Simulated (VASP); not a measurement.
# LiCl (Fm-3m) in VASP: G0W0 quasiparticle levels with PBE

Aim: the G0W0 quasiparticle levels of LiCl with PBE.

All numbers are computed with VASP 6.6.1; they aren't measurements. Logs are shortened: lines on timing, memory, paths and dates and some standing lists are left out, and cuts for length are marked.

**1. The cell of the first run**

It takes space group Fm-3m (No. 225, cubic). The conventional cell has a = 5.112 Å, b = 5.112 Å, c = 5.112 Å, α = 90.00°, β = 90.00°, γ = 90.00°. Within 3.4 Å of Li (site symmetry m-3m) lie 6 Cl at 2.56 Å. Within 3.4 Å of Cl (site symmetry m-3m) lie 6 Li at 2.56 Å.

**2. G0W0 quasiparticle levels, PBE**

File POSCAR:

```
LiCl
1.0
    0.0000000000      2.5560369889      2.5560369889
    2.5560369889      0.0000000000      2.5560369889
    2.5560369889      2.5560369889      0.0000000000
Li Cl
1 1
Direct
    0.0000000000      0.0000000000      0.0000000000
    0.5000000000      0.5000000000      0.5000000000
```

File INCAR.step1:

```
PREC     = Accurate       # precision mode
ENCUT    = 500            # plane-wave cutoff, eV
EDIFF    = 1E-8           # SCF threshold, eV
ISMEAR   = 0              # smearing method
SIGMA    = 0.01           # smearing width, eV
LREAL    = F              # projectors in reciprocal space
LASPH    = T              # aspherical terms in the spheres
NELM     = 60             # most SCF steps
ALGO     = Normal         # electronic algorithm
LWAVE    = T              # write WAVECAR
LCHARG   = F              # write CHGCAR
GGA      = PE             # functional
```

File INCAR.step2:

```
PREC     = Accurate       # precision mode
ENCUT    = 500            # plane-wave cutoff, eV
EDIFF    = 1E-8           # SCF threshold, eV
ISMEAR   = 0              # smearing method
SIGMA    = 0.01           # smearing width, eV
LREAL    = F              # projectors in reciprocal space
LASPH    = T              # aspherical terms in the spheres
NELM     = 1              # most SCF steps
ALGO     = Exact          # electronic algorithm
LWAVE    = T              # write WAVECAR
LCHARG   = F              # write CHGCAR
GGA      = PE             # functional
NBANDS   = 234            # bands
LOPTICS  = T              # frequency-dependent dielectric function
ISTART   = 1
```

File INCAR.step3:

```
PREC     = Accurate       # precision mode
ENCUT    = 500            # plane-wave cutoff, eV
EDIFF    = 1E-8           # SCF threshold, eV
ISMEAR   = 0              # smearing method
SIGMA    = 0.01           # smearing width, eV
LREAL    = F              # projectors in reciprocal space
LASPH    = T              # aspherical terms in the spheres
ALGO     = EVGW0          # electronic algorithm
LWAVE    = F              # write WAVECAR
LCHARG   = F              # write CHGCAR
GGA      = PE             # functional
NELMGW   = 1            
NBANDS   = 234            # bands
ENCUTGW  = 200            # cutoff of the response function
NOMEGA   = 96             # frequency points
PRECFOCK = Fast         
ISTART   = 1            
NBANDSGW = 12           
OMEGAMAX = 30
```

File KPOINTS:

```
regular mesh
0
Gamma
  4 4 4
```

Potentials or basis: VASP PAW PBE potentials, release 64 (Li_GW, Cl_GW).

Launch:

```bash
cat potpaw_PBE.64/Li_GW/POTCAR potpaw_PBE.64/Cl_GW/POTCAR > POTCAR
cp INCAR.step1 INCAR
mpirun -np 1 vasp_std > vasp.out
cp INCAR.step2 INCAR
mpirun -np 1 vasp_std > vasp.out
cp INCAR.step3 INCAR
mpirun -np 1 vasp_std > vasp.out
```

OUTCAR:

```text
PREC = Accurate
   ENCUT = 500
   EDIFF = 1E-8
   ISMEAR = 0
   LREAL = F
   LASPH = T
   GGA = PE
   NELMGW = 1
   ENCUTGW = 200
   PRECFOCK = Fast
   ISTART = 1

 ion  position               nearest neighbor table
   1  0.000  0.000  0.000-   2 2.56   2 2.56   2 2.56   2 2.56   2 2.56   2 2.56
   2  0.500  0.500  0.500-   1 2.56   1 2.56   1 2.56   1 2.56   1 2.56   1 2.56

  LATTYP: Found a face centered cubic cell.
 ALAT       =     5.1120739778

  Lattice vectors:

 A1 = (   0.0000000000,   2.5560369889,   2.5560369889)
 A2 = (   2.5560369889,   0.0000000000,   2.5560369889)
 A3 = (   2.5560369889,   2.5560369889,   0.0000000000)

Analysis of symmetry for initial positions (statically):
=====================================================================
 Subroutine PRICEL returns:
 Original cell was already a primitive cell.

 Routine SETGRP: Setting up the symmetry group for a
 face centered cubic supercell.

 Subroutine GETGRP returns: Found 48 space group operations
 (whereof 48 operations were pure point group operations)
 out of a pool of 48 trial point group operations.

The static configuration has the point symmetry O_h .

Analysis of symmetry for dynamics (positions and initial velocities):
=====================================================================
 Subroutine PRICEL returns:
 Original cell was already a primitive cell.

 Routine SETGRP: Setting up the symmetry group for a
 face centered cubic supercell.

 Subroutine GETGRP returns: Found 48 space group operations
 (whereof 48 operations were pure point group operations)
 out of a pool of 48 trial point group operations.

The dynamic configuration has the point symmetry O_h .

 Subroutine INISYM returns: Found 48 space group operations
 (whereof 48 operations are pure point group operations),
 and found     1 'primitive' translations

----------------------------------------------------------------------------------------

                                     Primitive cell

  volume of cell :      33.3988

  direct lattice vectors                    reciprocal lattice vectors
     0.000000000  2.556036989  2.556036989    -0.195615323  0.195615323  0.195615323
     2.556036989  0.000000000  2.556036989     0.195615323 -0.195615323  0.195615323
     2.556036989  2.556036989  0.000000000     0.195615323  0.195615323 -0.195615323

  length of vectors
     3.614782176  3.614782176  3.614782176     0.338815677  0.338815677  0.338815677

  position of ions in fractional coordinates (direct lattice)
     0.000000000  0.000000000  0.000000000
     0.500000000  0.500000000  0.500000000

  ion indices of the primitive-cell ions
   primitive index   ion index
                 1           1
                 2           2

----------------------------------------------------------------------------------------

 KPOINTS: regular mesh

Automatic generation of k-mesh.
 Grid dimensions read from file:
 generate k-points for:    4    4    4

 Generating k-lattice:

  Cartesian coordinates                     Fractional coordinates (reciprocal lattice)
    -0.048903831  0.048903831  0.048903831     0.250000000  0.000000000  0.000000000
     0.048903831 -0.048903831  0.048903831     0.000000000  0.250000000  0.000000000
     0.048903831  0.048903831 -0.048903831     0.000000000  0.000000000  0.250000000

  Length of vectors
     0.084703919  0.084703919  0.084703919

  Shift w.r.t. Gamma in fractional coordinates (k-lattice)
     0.000000000  0.000000000  0.000000000

 Subroutine IBZKPT returns following result:
 ===========================================

 Found      8 irreducible k-points:

 Following reciprocal coordinates:
            Coordinates               Weight
  0.000000  0.000000  0.000000      1.000000
  0.250000  0.000000  0.000000      8.000000
  0.500000  0.000000  0.000000      4.000000
  0.250000  0.250000  0.000000      6.000000
  0.500000  0.250000  0.000000     24.000000
 -0.250000  0.250000  0.000000     12.000000
  0.500000  0.500000  0.000000      3.000000
 -0.250000  0.500000  0.250000      6.000000
   k-points           NKPTS =      8   k-points in BZ     NKDIM =     64   number of bands    NBANDS=    234
   number of dos      NEDOS =    301   number of ions     NIONS =      2
   total plane-waves  NPLWV =  21952
   dimension x,y,z NGX =    28 NGY =   28 NGZ =   28
   dimension x,y,z NGXF=    56 NGYF=   56 NGZF=   56
   ions per type =               1   1
   NGX,Y,Z   is equivalent  to a cutoff of  12.88, 12.88, 12.88 a.u.
   NGXF,Y,Z  is equivalent  to a cutoff of  25.75, 25.75, 25.75 a.u.
 SYSTEM =  unknown system
   PREC   = accura    normal or accurate (medium, high low for compatibility)
   ISTART =      1    job   : 0-new  1-cont  2-samecut
   ICHARG =      0    charge: 1-file 2-atom 10-const
   ISPIN  =      1    spin polarized calculation?
   LNONCOLLINEAR =      F non collinear calculations
   LSORBIT =      F    spin-orbit coupling
   LASPH  =      T    aspherical Exc in radial PAW
   ENCUT  =  500.0 eV  36.75 Ry    6.06 a.u.   6.59  6.59  6.59*2*pi/ulx,y,z
   NELM   =     60;   NELMIN=  2; NELMDL=  0     # of ELM steps
   EDIFF  = 0.1E-07   stopping-criterion for ELM
   LREAL  =      F    real-space projection
   EDIFFG = 0.1E-06   stopping-criterion for IOM
   NSW    =      0    number of steps for IOM
   IBRION =     -1    ionic relax: 0-MD 1-quasi-New 2-CG
   NFREE  =      0    steps in history (QN), initial steepest desc. (CG)
   ISIF   =      0    stress and relaxation
   ISYM   =      3    0-nonsym 1-usesym 2-fastsym
   POTIM  = 0.5000    time-step for ionic-motion
   TEBEG  =    0.0;   TEEND  =   0.0 temperature during run
   PSTRESS=    0.0 pullay stress
   NELECT =       8.0000    total number of electrons
   NUPDOWN=      -1.0000    fix difference up-down
   EMIN   =  10.00;   EMAX   =-10.00  energy-range for DOS
   EFERMI =   0.00;   METHOD = LEGACY
   ISMEAR =     0;   SIGMA  =   0.01  broadening in eV -4-tet -1-fermi 0-gaus
   EFERMI_NEDOS =   21; number of points for ismear=-14 and -15
   IALGO  =     38    algorithm
   IMIX   =      4    mixing-type and parameters
     AMIX     =   0.40;   BMIX     =  1.00
     AMIX_MAG =   1.60;   BMIX_MAG =  1.00
  volume/ion in A,a.u.               =      16.70       112.69
  Fermi-wavevector in a.u.,A,eV,Ry     =   1.016704  1.921291 14.064155  1.033686
  Thomas-Fermi vector in A             =   2.150062
   LORBIT       =      0    0 simple, 1 ext, 2 COOP (PROOUT), +10 PAW based schemes
   GGA     = PE    functional components
   LHFCALC =     T    Hartree Fock is set to
   PRECFOCK=fast      Normal, Fast or Accurate (Low or Medium for compatibility)
   ENCUT4O =  -1.0   cutoff for four orbital integrals eV
   NKREDX  =     1    reduce k-point grid by
   NKREDY  =     1    reduce k-point grid by
   NKREDZ  =     1    reduce k-point grid by
   AEXX    =    1.0000 exact exchange contribution
   HFSCREEN=    0.0000 screening length (either q_TF or 0.3 A-1)
   HFSCREENC=   0.0000 screening length for correlation (either q_TF or 0.3 A-1)
   ENCUTFOCK=  -1.0 apply spherical cutoff to Coloumb kernel
   IVDW    =     0    specifies the selected vdW correction
   LEPSILON=     F    determine dielectric tensor
   LRPA    =     F    only Hartree local field effects (RPA)
   LRPAFORCE           =     F    calculate RPA forces
   ENCUTGW             = 200.0    cutoff for response function in eV
   ENCUTGWSOFT         = 160.0    soft cutoff for Coulomb kernel in GW response function in eV
   ENCUTLF             =  -1.0    cutoff for local field effects
   NELMGW              =     1    number of iterations in solving QP/BSE equation
   NELMHF              =     1    number of iterations in the inner HF iteration
   NKREDLFX            =     1    NKREDLFY  =   1   NKREDLFZ  =   1
 non-spin polarized calculation
 Gauss-broadening in eV      SIGMA  =   0.01
  energy-cutoff  :      500.00
  volume of cell :       33.40
 maximum number of plane-waves:       869
 NGX is ok and might be reduce to    28
   NGX = 13   NGY = 13   NGZ = 13
 maximum number of plane-waves:       222

 QP shifts <psi_nk| G(iteration)W_0 |psi_nk>: iteration 1
 for sc-GW calculations column KS-energies equals QP-energies in previous step
 and V_xc(KS)=  KS-energies - (<T + V_ion + V_H > + <T+V_H+V_ion>^1  + <V_x>^1)

 k-point   1 :       0.0000    0.0000    0.0000
  band No.  KS-energies  QP-energies   sigma(KS)   V_xc(KS)     V^pw_x(r,r')   Z            occupation Imag(sigma)

      1     -14.3235     -15.9856     -16.8612     -14.7355     -24.1360       0.7819       2.0000       1.6094
      2      -0.8781      -2.7726     -17.1410     -14.7573     -18.9779       0.7948       2.0000       0.0456
      3      -0.8781      -2.7726     -17.1410     -14.7573     -18.9779       0.7948       2.0000       0.0456
      4      -0.8781      -2.7726     -17.1410     -14.7573     -18.9779       0.7948       2.0000       0.0456
      5       5.4989       6.2464      -7.7129      -8.6081      -4.1038       0.8350       0.0000      -0.0702
      6      10.9151      12.0494      -8.2151      -9.5878      -4.2670       0.8263       0.0000      -0.0894
      7      10.9151      12.0494      -8.2151      -9.5878      -4.2670       0.8263       0.0000      -0.0894
      8      10.9151      12.0494      -8.2151      -9.5878      -4.2670       0.8263       0.0000      -0.0894
      9      13.4750      14.8883      -9.3488     -11.1115      -4.8937       0.8018       0.0000      -0.1229
     10      13.4750      14.8883      -9.3488     -11.1115      -4.8937       0.8018       0.0000      -0.1229
     11      13.7081      14.7795      -5.9312      -7.2850      -1.4324       0.7914       0.0000      -0.1487
     12      13.7081      14.7795      -5.9312      -7.2850      -1.4324       0.7914       0.0000      -0.1487

 k-point   2 :       0.2500    0.0000    0.0000
  band No.  KS-energies  QP-energies   sigma(KS)   V_xc(KS)     V^pw_x(r,r')   Z            occupation Imag(sigma)
[... 97 lines left out ...]
      1     -13.4907     -14.8464     -17.3570     -15.5168     -24.6059       0.7367       2.0000       1.3376
      2      -3.0371      -5.1422     -15.3838     -12.7008     -17.6076       0.7846       2.0000       0.0666
      3      -3.0371      -5.1422     -15.3838     -12.7008     -17.6076       0.7846       2.0000       0.0666
      4      -1.9600      -3.9798     -16.2444     -13.6903     -18.2597       0.7909       2.0000       0.0519
      5       8.6286       9.7289      -8.0761      -9.4111      -4.3247       0.8242       0.0000      -0.0817
      6       9.2404      10.4017      -6.9536      -8.3541      -3.0849       0.8292       0.0000      -0.0854
      7       9.5366      10.5557      -8.7004      -9.9439      -4.7880       0.8196       0.0000      -0.0880
      8       9.5366      10.5557      -8.7004      -9.9439      -4.7880       0.8196       0.0000      -0.0880
      9      15.0509      16.1873      -7.6153      -9.0773      -2.8611       0.7774       0.0000      -0.1882
     10      15.0509      16.1873      -7.6153      -9.0773      -2.8611       0.7774       0.0000      -0.1882
     11      17.1622      18.7646     -10.8688     -12.9599      -5.4470       0.7662       0.0000      -0.2415
     12      18.1143      19.3320      -9.8296     -11.4092      -4.3144       0.7709       0.0000      -0.4348
```

Run time: 5.4 min. Hardware: 1 thread of Intel Xeon 8259CL, shared host; peak memory 0.52 GiB.

Results:

| Quantity | Value |
| --- | --- |
| Quasiparticle gap | 9.02 eV |
| Least direct quasiparticle gap | 9.02 eV |
| Band gap of the starting levels on the mesh | 6.38 eV |
| Least direct gap of the starting levels on the mesh | 6.38 eV |

Caveat: the k points lie up to 0.53 Å⁻¹ apart; bands, screening cutoff and mesh are small and nothing is extrapolated, so the quasiparticle values aren't converged.
